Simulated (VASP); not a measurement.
# ZrO2 (Fm-3m) in VASP: notebook

Runs on ZrO2. Level: PBE. Tasks: single point, relaxation of cell and atoms.

Program: VASP 6.6.1. These are calculated values, not measurements. Logs are shortened: lines on timing, memory, paths and dates and some standing lists are left out, and cuts for length are marked.

## 1. The cell of the first run

Symmetry: Fm-3m, No. 225, cubic system. The conventional cell has a = 5.090 Å, b = 5.090 Å, c = 5.090 Å, α = 90.00°, β = 90.00°, γ = 90.00°. Within 2.9 Å of Zr (site symmetry m-3m) lie 8 O at 2.20 Å. Within 2.9 Å of O (site symmetry -43m) lie 4 Zr at 2.20 Å and 6 O at 2.54 Å.

## 2. Single point, PBE

The input, INCAR:

```
SYSTEM = ZrO2
  ALGO = Normal
  EDIFF = 1E-6
  ENCUT = 600
  GGA = PE
  GGA_COMPAT = .False.
  ISIF = 2
  ISMEAR = 0
  LASPH = .True.
  LCHARG = .False.
  LREAL = .False.
  LWAVE = .False.
  NBANDS = 19
  NELM = 120
  PREC = Accurate
  SIGMA = 0.1
```

The input, KPOINTS:

```
k-points
0
Gamma
  6 6 6
  0 0 0
```

The input, POSCAR:

```
ZrO2
1.0
    0.0000000000      2.5450000000      2.5450000000
    2.5450000000      0.0000000000      2.5450000000
    2.5450000000      2.5450000000      0.0000000000
Zr O
1 2
Direct
    0.0000000000      0.0000000000      0.0000000000
    0.2500000000      0.2500000000      0.2500000000
    0.7500000000      0.7500000000      0.7500000000
```

Potentials or basis: VASP PAW PBE potentials, release 64 (Zr_sv, O).

The run is started by

```
> cat potpaw_PBE.64/Zr_sv/POTCAR potpaw_PBE.64/O/POTCAR > POTCAR
> mpirun -np 1 vasp_std > vasp.out
```

OUTCAR:

```text
SYSTEM = ZrO2
   EDIFF = 1E-6
   ENCUT = 600
   GGA = PE
   ISIF = 2
   ISMEAR = 0
   LASPH = .True.
   LREAL = .False.
   NELM = 120
   PREC = Accurate

 ion  position               nearest neighbor table
   1  0.000  0.000  0.000-   3 2.20   3 2.20   3 2.20   2 2.20   3 2.20   2 2.20   2 2.20   2 2.20

   2  0.250  0.250  0.250-   1 2.20   1 2.20   1 2.20   1 2.20
   3  0.750  0.750  0.750-   1 2.20   1 2.20   1 2.20   1 2.20

  LATTYP: Found a face centered cubic cell.
 ALAT       =     5.0900000000

  Lattice vectors:

 A1 = (   0.0000000000,   2.5450000000,   2.5450000000)
 A2 = (   2.5450000000,   0.0000000000,   2.5450000000)
 A3 = (   2.5450000000,   2.5450000000,   0.0000000000)

Analysis of symmetry for initial positions (statically):
=====================================================================
 Subroutine PRICEL returns:
 Original cell was already a primitive cell.

 Routine SETGRP: Setting up the symmetry group for a
 face centered cubic supercell.

 Subroutine GETGRP returns: Found 48 space group operations
 (whereof 48 operations were pure point group operations)
 out of a pool of 48 trial point group operations.

The static configuration has the point symmetry O_h .

Analysis of symmetry for dynamics (positions and initial velocities):
=====================================================================
 Subroutine PRICEL returns:
 Original cell was already a primitive cell.

 Routine SETGRP: Setting up the symmetry group for a
 face centered cubic supercell.

 Subroutine GETGRP returns: Found 48 space group operations
 (whereof 48 operations were pure point group operations)
 out of a pool of 48 trial point group operations.

The dynamic configuration has the point symmetry O_h .

 Subroutine INISYM returns: Found 48 space group operations
 (whereof 48 operations are pure point group operations),
 and found     1 'primitive' translations

----------------------------------------------------------------------------------------

                                     Primitive cell

  volume of cell :      32.9681

  direct lattice vectors                    reciprocal lattice vectors
     0.000000000  2.545000000  2.545000000    -0.196463654  0.196463654  0.196463654
     2.545000000  0.000000000  2.545000000     0.196463654 -0.196463654  0.196463654
     2.545000000  2.545000000  0.000000000     0.196463654  0.196463654 -0.196463654

  length of vectors
     3.599173516  3.599173516  3.599173516     0.340285031  0.340285031  0.340285031

  position of ions in fractional coordinates (direct lattice)
     0.000000000  0.000000000  0.000000000
     0.250000000  0.250000000  0.250000000
     0.750000000  0.750000000  0.750000000

  ion indices of the primitive-cell ions
   primitive index   ion index
                 1           1
                 2           2
                 3           3

----------------------------------------------------------------------------------------

 KPOINTS: k-points

Automatic generation of k-mesh.
 Grid dimensions read from file:
 generate k-points for:    6    6    6

 Generating k-lattice:

  Cartesian coordinates                     Fractional coordinates (reciprocal lattice)
    -0.032743942  0.032743942  0.032743942     0.166666667  0.000000000  0.000000000
     0.032743942 -0.032743942  0.032743942     0.000000000  0.166666667  0.000000000
     0.032743942  0.032743942 -0.032743942     0.000000000  0.000000000  0.166666667

  Length of vectors
     0.056714172  0.056714172  0.056714172

  Shift w.r.t. Gamma in fractional coordinates (k-lattice)
     0.000000000  0.000000000  0.000000000

 Subroutine IBZKPT returns following result:
 ===========================================

 Found     16 irreducible k-points:

 Following reciprocal coordinates:
            Coordinates               Weight
  0.000000  0.000000  0.000000      1.000000
  0.166667  0.000000  0.000000      8.000000
  0.333333  0.000000  0.000000      8.000000
  0.500000  0.000000  0.000000      4.000000
  0.166667  0.166667  0.000000      6.000000
  0.333333  0.166667  0.000000     24.000000
[... 8 lines left out ...]
 -0.333333  0.333333  0.166667     24.000000
 -0.333333  0.500000  0.166667     12.000000
   k-points           NKPTS =     16   k-points in BZ     NKDIM =     16   number of bands    NBANDS=     19
   number of dos      NEDOS =    301   number of ions     NIONS =      3
   total plane-waves  NPLWV =  27000
   dimension x,y,z NGX =    30 NGY =   30 NGZ =   30
   dimension x,y,z NGXF=    60 NGYF=   60 NGZF=   60
   ions per type =               1   2
   NGX,Y,Z   is equivalent  to a cutoff of  13.86, 13.86, 13.86 a.u.
   NGXF,Y,Z  is equivalent  to a cutoff of  27.71, 27.71, 27.71 a.u.
 SYSTEM =  ZrO2
   PREC   = accura    normal or accurate (medium, high low for compatibility)
   ISTART =      0    job   : 0-new  1-cont  2-samecut
   ICHARG =      2    charge: 1-file 2-atom 10-const
   ISPIN  =      1    spin polarized calculation?
   LNONCOLLINEAR =      F non collinear calculations
   LSORBIT =      F    spin-orbit coupling
   LASPH  =      T    aspherical Exc in radial PAW
   ENCUT  =  600.0 eV  44.10 Ry    6.64 a.u.   7.19  7.19  7.19*2*pi/ulx,y,z
   NELM   =    120;   NELMIN=  2; NELMDL= -5     # of ELM steps
   EDIFF  = 0.1E-05   stopping-criterion for ELM
   LREAL  =      F    real-space projection
   EDIFFG = 0.1E-04   stopping-criterion for IOM
   NSW    =      0    number of steps for IOM
   IBRION =     -1    ionic relax: 0-MD 1-quasi-New 2-CG
   NFREE  =      0    steps in history (QN), initial steepest desc. (CG)
   ISIF   =      2    stress and relaxation
   ISYM   =      2    0-nonsym 1-usesym 2-fastsym
   POTIM  = 0.5000    time-step for ionic-motion
   TEBEG  =    0.0;   TEEND  =   0.0 temperature during run
   PSTRESS=    0.0 pullay stress
   NELECT =      24.0000    total number of electrons
   NUPDOWN=      -1.0000    fix difference up-down
   EMIN   =  10.00;   EMAX   =-10.00  energy-range for DOS
   EFERMI =   0.00;   METHOD = LEGACY
   ISMEAR =     0;   SIGMA  =   0.10  broadening in eV -4-tet -1-fermi 0-gaus
   EFERMI_NEDOS =   21; number of points for ismear=-14 and -15
   IALGO  =     38    algorithm
   IMIX   =      4    mixing-type and parameters
     AMIX     =   0.40;   BMIX     =  1.00
     AMIX_MAG =   1.60;   BMIX_MAG =  1.00
  volume/ion in A,a.u.               =      10.99        74.16
  Fermi-wavevector in a.u.,A,eV,Ry     =   1.472699  2.782998 29.508910  2.168844
  Thomas-Fermi vector in A             =   2.587682
   LORBIT       =      0    0 simple, 1 ext, 2 COOP (PROOUT), +10 PAW based schemes
   GGA     = PE    functional components
   LHFCALC =     F    Hartree Fock is set to
   AEXX    =    0.0000 exact exchange contribution
   IVDW    =     0    specifies the selected vdW correction
   LEPSILON=     F    determine dielectric tensor
   LRPA    =     F    only Hartree local field effects (RPA)
 non-spin polarized calculation
 Gauss-broadening in eV      SIGMA  =   0.10
  energy-cutoff  :      600.00
  volume of cell :       32.97
 maximum number of plane-waves:      1113
 NGX is ok and might be reduce to    30
   NGX = 15   NGY = 15   NGZ = 15

 number of electron      23.9999995 magnetization

 Free energy of the ion-electron system (eV)
  ---------------------------------------------------
  ext. energy  EPLUGINS =         0.00000000
  ---------------------------------------------------
  free energy    TOTEN  =       -28.56583367 eV

  energy without entropy =      -28.56583367  energy(sigma->0) =      -28.56583367

 E-fermi :   7.8309     XC(G=0): -11.7825

 val. band max:        7.2215554268   @ k =   0.5000   0.5000   0.0000
 cond. band min:      10.5756264158   @ k =   0.0000   0.0000   0.0000
 fundamental gap:      3.3540709890
 Fermi energy:         7.8309459311

 k-point     1 :       0.0000    0.0000    0.0000
  band No.  band energies     occupation
      1     -40.8661      2.00000
      2     -18.6864      2.00000
      3     -18.6864      2.00000
      4     -18.6864      2.00000
      5     -10.9742      2.00000
      6      -8.4174      2.00000
[... 11 lines left out ...]
     18      16.5884      0.00000
     19      21.6077      0.00000

 k-point     2 :       0.1667    0.0000    0.0000
  band No.  band energies     occupation
      1     -40.8545      2.00000
      2     -18.8738      2.00000
      3     -18.7041      2.00000
      4     -18.7041      2.00000
      5     -10.6107      2.00000
      6      -8.6710      2.00000
[... 11 lines left out ...]
     18      16.2183      0.00000
     19      21.0461      0.00000

 k-point     3 :       0.3333    0.0000    0.0000
  band No.  band energies     occupation
      1     -40.8311      2.00000
      2     -19.2133      2.00000
      3     -18.7390      2.00000
      4     -18.7390      2.00000
      5     -10.0710      2.00000
      6      -8.9082      2.00000
[... 11 lines left out ...]
     18      16.6702      0.00000
     19      20.4960      0.00000

 k-point     4 :       0.5000    0.0000    0.0000
  band No.  band energies     occupation
      1     -40.8194      2.00000
      2     -19.3692      2.00000
      3     -18.7563      2.00000
      4     -18.7563      2.00000
      5     -10.0149      2.00000
      6      -8.7729      2.00000
[... 11 lines left out ...]
     18      16.2611      0.00000
     19      21.2292      0.00000

 k-point     5 :       0.1667    0.1667    0.0000
  band No.  band energies     occupation
      1     -40.8506      2.00000
      2     -18.8943      2.00000
      3     -18.7305      2.00000
      4     -18.7305      2.00000
      5     -10.4701      2.00000
      6      -8.7701      2.00000
[... 11 lines left out ...]
     18      16.0479      0.00000
     19      21.3619      0.00000

 k-point     6 :       0.3333    0.1667    0.0000
  band No.  band energies     occupation
      1     -40.8312      2.00000
      2     -19.1395      2.00000
      3     -18.7907      2.00000
      4     -18.7697      2.00000
      5      -9.9038      2.00000
      6      -9.0748      2.00000
[... 11 lines left out ...]
     18      16.8221      0.00000
     19      21.1750      0.00000

 k-point     7 :       0.5000    0.1667    0.0000
  band No.  band energies     occupation
      1     -40.8155      2.00000
      2     -19.3051      2.00000
      3     -18.8747      2.00000
      4     -18.7826      2.00000
      5      -9.7567      2.00000
      6      -8.9498      2.00000
[... 11 lines left out ...]
     18      17.3941      0.00000
     19      21.4611      0.00000

 k-point     8 :      -0.3333    0.1667    0.0000
  band No.  band energies     occupation
      1     -40.8194      2.00000
      2     -19.2497      2.00000
      3     -18.8932      2.00000
      4     -18.7567      2.00000
      5      -9.7578      2.00000
      6      -9.0185      2.00000
[... 11 lines left out ...]
     18      17.4934      0.00000
     19      21.2621      0.00000

 k-point     9 :      -0.1667    0.1667    0.0000
  band No.  band energies     occupation
      1     -40.8390      2.00000
      2     -19.0457      2.00000
      3     -18.8020      2.00000
      4     -18.7174      2.00000
      5     -10.1387      2.00000
      6      -8.9507      2.00000
[... 11 lines left out ...]
     18      16.7548      0.00000
     19      21.0662      0.00000

 k-point    10 :       0.3333    0.3333    0.0000
  band No.  band energies     occupation
      1     -40.8195      2.00000
      2     -19.2602      2.00000
      3     -18.8174      2.00000
      4     -18.8174      2.00000
      5      -9.4244      2.00000
      6      -9.3688      2.00000
[... 11 lines left out ...]
     18      17.1100      0.00000
     19      22.4055      0.00000

 k-point    11 :       0.5000    0.3333    0.0000
  band No.  band energies     occupation
      1     -40.8078      2.00000
      2     -19.3299      2.00000
      3     -18.9287      2.00000
      4     -18.8347      2.00000
      5      -9.4942      2.00000
      6      -9.0634      2.00000
[... 11 lines left out ...]
     18      18.8976      0.00000
     19      22.0633      0.00000

 k-point    12 :      -0.3333    0.3333    0.0000
  band No.  band energies     occupation
      1     -40.8078      2.00000
      2     -19.1789      2.00000
      3     -19.1214      2.00000
      4     -18.8046      2.00000
      5      -9.4297      2.00000
      6      -9.1119      2.00000
[... 11 lines left out ...]
     18      18.8003      0.00000
     19      22.5501      0.00000

 k-point    13 :       0.5000    0.5000    0.0000
  band No.  band energies     occupation
      1     -40.8039      2.00000
      2     -19.4240      2.00000
      3     -18.8604      2.00000
      4     -18.8604      2.00000
      5      -9.6298      2.00000
      6      -8.8582      2.00000
[... 11 lines left out ...]
     18      20.6870      0.00000
     19      20.8832      0.00000

 k-point    14 :       0.5000    0.3333    0.1667
  band No.  band energies     occupation
      1     -40.8156      2.00000
      2     -19.2290      2.00000
      3     -18.9420      2.00000
      4     -18.7990      2.00000
      5      -9.4286      2.00000
      6      -9.2762      2.00000
[... 11 lines left out ...]
     18      18.0257      0.00000
     19      21.9076      0.00000

 k-point    15 :      -0.3333    0.3333    0.1667
  band No.  band energies     occupation
      1     -40.8078      2.00000
      2     -19.2213      2.00000
      3     -19.0594      2.00000
      4     -18.8243      2.00000
      5      -9.4244      2.00000
      6      -9.1172      2.00000
[... 11 lines left out ...]
     18      18.6493      0.00000
     19      22.2346      0.00000

 k-point    16 :      -0.3333    0.5000    0.1667
  band No.  band energies     occupation
      1     -40.8039      2.00000
      2     -19.2918      2.00000
      3     -19.0106      2.00000
      4     -18.8634      2.00000
      5      -9.4246      2.00000
      6      -9.0394      2.00000
[... 11 lines left out ...]
     18      19.7992      0.00000
     19      22.0593      0.00000

------------------------ aborting loop because EDIFF is reached ----------------------------------------

  FORCE on cell =-STRESS in cart. coord.  units (eV):
  Direction    XX          YY          ZZ          XY          YZ          ZX
  --------------------------------------------------------------------------------------
  -------------------------------------------------------------------------------------
  Total        0.7807243      0.7807243      0.7807243      0.0000000     -0.0000000      0.0000000
  in kB       37.9415391     37.9415391     37.9415391      0.0000000     -0.0000000      0.0000000
  external PRESSURE =      37.9415391 kB  Pullay stress =       0.0000000 kB

 VOLUME and BASIS-vectors are now :
 -----------------------------------------------------------------------------
  energy-cutoff  :      600.00
  volume of cell :       32.97
      direct lattice vectors                 reciprocal lattice vectors
     0.000000000  2.545000000  2.545000000    -0.196463654  0.196463654  0.196463654
     2.545000000  0.000000000  2.545000000     0.196463654 -0.196463654  0.196463654
     2.545000000  2.545000000  0.000000000     0.196463654  0.196463654 -0.196463654

 POSITION                                       TOTAL-FORCE (eV/Angst)
 -----------------------------------------------------------------------------------
      0.00000      0.00000      0.00000         0.000000     -0.000000      0.000000
      1.27250      1.27250      1.27250         0.000000      0.000000      0.000000
      3.81750      3.81750      3.81750        -0.000000     -0.000000     -0.000000
 -----------------------------------------------------------------------------------
    total drift:                                0.000000     -0.000000      0.000000

  FREE ENERGIE OF THE ION-ELECTRON SYSTEM (eV)
  ---------------------------------------------------
  free  energy   TOTEN  =       -28.5658336708 eV

  energy  without entropy=      -28.5658336708  energy(sigma->0) =      -28.56583367
```

Wall time 13 s (1 thread of AMD EPYC 7R13 (Zen 3), shared host); peak memory 0.14 GiB.

What came out:

| Quantity | Value |
| --- | --- |
| Free energy | -28.5658 eV |
| Pressure | 3.8 GPa |
| Band gap on the k mesh | 3.35 eV (least direct gap 3.80 eV) |

Caveat: the cell stands under pressure.

(Part 1 of 2 ends here.)
